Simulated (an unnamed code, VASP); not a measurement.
BiS7 in VASP and in the unnamed code

File INCAR:

```
SYSTEM = BiS7
PREC = Accurate
ENCUT = 600
EDIFF = 1E-6
ISMEAR = 0
SIGMA = 0.2
LREAL = .False.
LASPH = .True.
NELM = 80
ALGO = Normal
ISIF = 3
LWAVE = .False.
LCHARG = .False.
GGA = PE
IBRION = 2
NSW = 36
EDIFFG = -0.08
```

File KPOINTS:

```
Automatic mesh
0
Gamma
  3 3 3
  0 0 0
```

Contents of POSCAR:

```
BiS7
1.0
    7.1599997200      0.0000000000      0.0000000000
   -3.5799998600      6.2007416500      0.0000000000
    0.0000000000      0.0000000000      5.1029306700
Bi S
1 7
Direct
    0.0000000000      0.0000000000      0.5000000000
    0.5028006100      0.4971993900      0.2010482100
    0.5028006100      0.0056012100      0.2010482100
    0.9943987900      0.4971993900      0.2010482100
    0.4971993900      0.5028006100      0.7989517900
    0.0056012100      0.5028006100      0.7989517900
    0.4971993900      0.9943987900      0.7989517900
    0.0000000000      0.0000000000      0.0000000000
```

Input for the unnamed code:

```yaml
crystal:
  lattice:
    - [7.15999972, 0.0, 0.0]
    - [-3.57999986, 6.20074165, 0.0]
    - [0.0, 0.0, 5.10293067]
  atoms:
    - { symbol: Bi, position: [0.0, 0.0, 0.5] }
    - { symbol: S, position: [0.50280061, 0.49719939, 0.20104821] }
    - { symbol: S, position: [0.50280061, 0.00560121, 0.20104821] }
    - { symbol: S, position: [0.99439879, 0.49719939, 0.20104821] }
    - { symbol: S, position: [0.49719939, 0.50280061, 0.79895179] }
    - { symbol: S, position: [0.00560121, 0.50280061, 0.79895179] }
    - { symbol: S, position: [0.49719939, 0.99439879, 0.79895179] }
    - { symbol: S, position: [0.0, 0.0, 0.0] }
basis:
  ecutwfc: 420
kpoints:
  mp_grid: { grid: [3, 3, 3] }
hamiltonian:
  xc: pbe
scf:
  occupations: { method: gaussian, width: 0.2 }
  lower_state_search: "off"
output:
  forces: true
  stress: true
  eigenvalues: true
relax:
  adjacent_minimum: "off"
  f_tol: 0.08
  max_steps: 16
  cell: { stress_tol: 0.8 }
```

Alike in both runs: task relaxation of cell and atoms; functional PBE; k mesh 3 × 3 × 3; occupations gaussian, width 0.2 eV; no spin polarisation.

|  | VASP | unnamed code |
| --- | --- | --- |
| version | VASP 6.6.1 | unnamed code |
| potentials or method | VASP PAW PBE potentials, release 64 (Bi_d, S) | scalar-relativistic, plane waves, PAW |
| plane-wave cutoff (eV) | 600 | 420 |
| valence electrons in the cell | 57 | 57 |

|  | VASP | unnamed code | unnamed code less VASP |
| --- | --- | --- | --- |
| gap on the k mesh at the Fermi level, each at its own relaxed structure (eV) | none | none | - |
| relaxed volume (Å³/atom) | 24.93 | 25.77 | +0.840 |
| relaxed length of the cell vector where the two differ most in proportion (Å) | 6.703 | 6.825 | +0.1217 |

A gap of «none» marks a metal or a gap that the smearing closes.

The k mesh is coarse, so the values compare programs but aren't converged. Neither program's run includes spin-orbit coupling.

Time and hardware:

- unnamed code: 47 s of wall time on 1 thread of an Intel Xeon at 2.7 GHz, started by `dft run input.yaml --threads 1 --pin off --max-ram 2560MiB --backend cpu --events-out ev --progress --plain --runs-dir out`.

Each run was timed once on a host shared with other jobs, which can slow it. The unnamed code's time covers its whole relaxation, of 7 steps. The unnamed code was a development build.
